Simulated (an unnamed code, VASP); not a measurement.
Two plane-wave programs on BeTe

```
Be Te
1.0
     7.43320    0.00000    0.00000
     0.00000    4.23237    0.00000
     0.00000    0.00000    4.00748
Be Te
4 4
Direct
  0.75000 0.00000 0.35541
  0.00000 0.50000 0.00000
  0.25000 0.00000 0.64459
  0.50000 0.50000 0.00000
  0.75000 0.50000 0.64459
  0.00000 0.00000 0.00000
  0.25000 0.50000 0.35541
  0.50000 0.00000 0.00000
```

Alike in both runs: task relaxation of cell and atoms; functional PBE; k mesh 4 × 4 × 4; occupations gaussian, width 0.1 eV; no spin polarisation.

|  | VASP | unnamed code |
| --- | --- | --- |
| version | VASP 6.6.1 | unnamed code |
| potentials or method | VASP PAW PBE potentials, release 64 (Be, Te), cutoff 600 eV | scalar-relativistic, plane waves, PAW |
| valence electrons in the cell | 32 | 72 |

The unnamed code gave:

- gap on the k mesh at the Fermi level, each at its own relaxed structure (eV): none
- relaxed volume (Å³/atom): 19.51
- relaxed cell length with the largest relative difference (Å): 5.286

**Question.** Estimate VASP's values.

**Answer.** gap on the k mesh at the Fermi level, each at its own relaxed structure (eV): none; relaxed volume (Å³/atom): 19.52; relaxed cell length with the largest relative difference (Å): 5.304.

A gap of «none» marks a metal or a gap that the smearing closes. VASP's potentials hold 32 valence electrons a cell and the unnamed code's 72, so a difference there can come from the potentials and not from the codes.

The k mesh is coarse, so the values compare programs but aren't converged. Spin-orbit coupling is off throughout. Noted on VASP's run: the volume moved by over 15 %.

Time and hardware:

- unnamed code: 138 s of wall time on 1 thread of an Arm Neoverse V1, started by `dft run input.yaml --threads 1 --pin off --max-ram 2560MiB --backend cpu --events-out ev --progress --plain --runs-dir out`.

Each time is that of a single run on a shared host, so it is rough. The unnamed code's time covers its whole relaxation, of 13 steps. The unnamed code was a development build.
